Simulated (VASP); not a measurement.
Set up this calculation in VASP 6.6.1, as the native input.

```
Task                   : single point
Functional             : PBE
Potentials or basis    : VASP PAW PBE potentials, release 64 (Ti_sv, Si)
Cutoff                 : 520 eV
k mesh                 : 12 × 12 × 12
Occupations            : gaussian, width 0.15 eV
Spin                   : no spin polarisation
Dipole correction      : no
Further INCAR settings : ALGO = Normal; EDIFF = 1e-06; NBANDS = 29
```

The structure of TiSi2 lies in POSCAR:

```
TiSi2
1.0
    1.8690109330     -6.5951179397      0.0000000000
    1.8690109330      6.5951179397      0.0000000000
    0.0000000000      0.0000000000      3.7714334983
Ti Si
2 4
Direct
    0.8968075259      0.1031924741      0.7500000000
    0.1031924741      0.8968075259      0.2500000000
    0.5591373592      0.4408626408      0.7500000000
    0.4408626408      0.5591373592      0.2500000000
    0.2498287182      0.7501712818      0.7500000000
    0.7501712818      0.2498287182      0.2500000000
```

One way to write it, as run:

INCAR

```
SYSTEM = TiSi2
ALGO = Normal ; EDIFF = 1E-6
ENCUT = 520 ; GGA = PE
ISIF = 2 ; ISMEAR = 0
LASPH = .True. ; LCHARG = .False.
LREAL = .False. ; LWAVE = .False.
NBANDS = 29 ; NELM = 60
PREC = Accurate ; SIGMA = 0.15
```

KPOINTS

```
k-points
0
Gamma
  12 12 12
  0 0 0
```

Potentials or basis: VASP PAW PBE potentials, release 64 (Ti_sv, Si).

Run with:

```console
$ cat potpaw_PBE.64/Ti_sv/POTCAR potpaw_PBE.64/Si/POTCAR > POTCAR
$ mpirun -np 1 vasp_std > vasp.out
```

It gave:

The pressure is -9.3 GPa, the largest force is 0.330 eV/Å and the band gap on the k mesh is zero (bands 20 and 21 overlap by 0.80 eV).

Caveat: the stress differs along the axes, from -15 to 1 GPa.

Wall time 13 min on 1 thread of Intel(R) Xeon(R) 6975P-C (Granite Rapids), with other jobs on the host, peak memory 0.76 GiB.
